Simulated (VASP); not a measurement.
Write the native input for VASP 6.6.1 that does the following.

- Task: single point
- Functional: r2SCAN
- Potentials or basis: VASP PAW PBE potentials, release 64 (Ti_sv, C)
- Cutoff: 520 eV
- k mesh: 18 × 18 × 18
- Occupations: gaussian, width 0.15 eV
- Spin: no spin polarisation
- Dipole correction: no
- Further INCAR settings: ALGO = Normal; EDIFF = 1e-07; NBANDS = 15

The system is TiC.

```
CELL_PARAMETERS angstrom
0.00000 2.16400 2.16400
2.16400 0.00000 2.16400
2.16400 2.16400 0.00000
ATOMIC_POSITIONS crystal
Ti 0.06932 0.06932 0.93068
C 0.50000 0.50000 0.50000
```

This cell differs from its parent crystal: all Ti atoms moved -0.300 Å, as atom 1 towards its neighbour atom 2 (C) at 2.164 Å.

The input as run:

POSCAR

```
TiC
1.0
    0.0000000000      2.1640000000      2.1640000000
    2.1640000000      0.0000000000      2.1640000000
    2.1640000000      2.1640000000      0.0000000000
Ti C
1 1
Direct
    0.0693160813      0.0693160813     -0.0693160813
    0.5000000000      0.5000000000      0.5000000000
```

INCAR.step1

```
SYSTEM = TiC
PREC = Accurate
ENCUT = 520
ISMEAR = 0
SIGMA = 0.15
LREAL = .False.
LASPH = .True.
NELM = 100
NBANDS = 15
GGA = PE
ALGO = Normal
EDIFF = 1E-4
LWAVE = .True.
LCHARG = .False.
```

INCAR.step2

```
SYSTEM = TiC
PREC = Accurate
ENCUT = 520
EDIFF = 1E-7
ISMEAR = 0
SIGMA = 0.15
LREAL = .False.
LASPH = .True.
NELM = 100
ALGO = Normal
ISIF = 2
LWAVE = .False.
LCHARG = .False.
METAGGA = R2SCAN
LMIXTAU = .True.
NBANDS = 15
ISTART = 1
```

KPOINTS

```
regular mesh
0
Gamma
  18 18 18
  0 0 0
```

Potentials or basis: VASP PAW PBE potentials, release 64 (Ti_sv, C).

Launch:

```bash
$ cat potpaw_PBE.64/Ti_sv/POTCAR potpaw_PBE.64/C/POTCAR > POTCAR
$ cp INCAR.step1 INCAR
$ mpirun -np 1 vasp_std > vasp.out
$ cp INCAR.step2 INCAR
$ mpirun -np 1 vasp_std > vasp.out
```

It gave:

The pressure is 12.6 GPa, the largest force is 3.523 eV/Å and the band gap on the k mesh is zero (bands 8 and 9 overlap by 0.79 eV).

Caveat: the cell differs from its parent crystal (all Ti atoms moved -0.300 Å, as atom 1 towards its neighbour atom 2 (C) at 2.164 Å); the stress differs along the axes, from 2 to 34 GPa; the PAW data sets were made with another functional, which shifts forces and pressure a little.

It took 18 min on 1 thread of Oxide Virtual Turin-like Processor, on a shared host, peak memory 0.23 GiB.
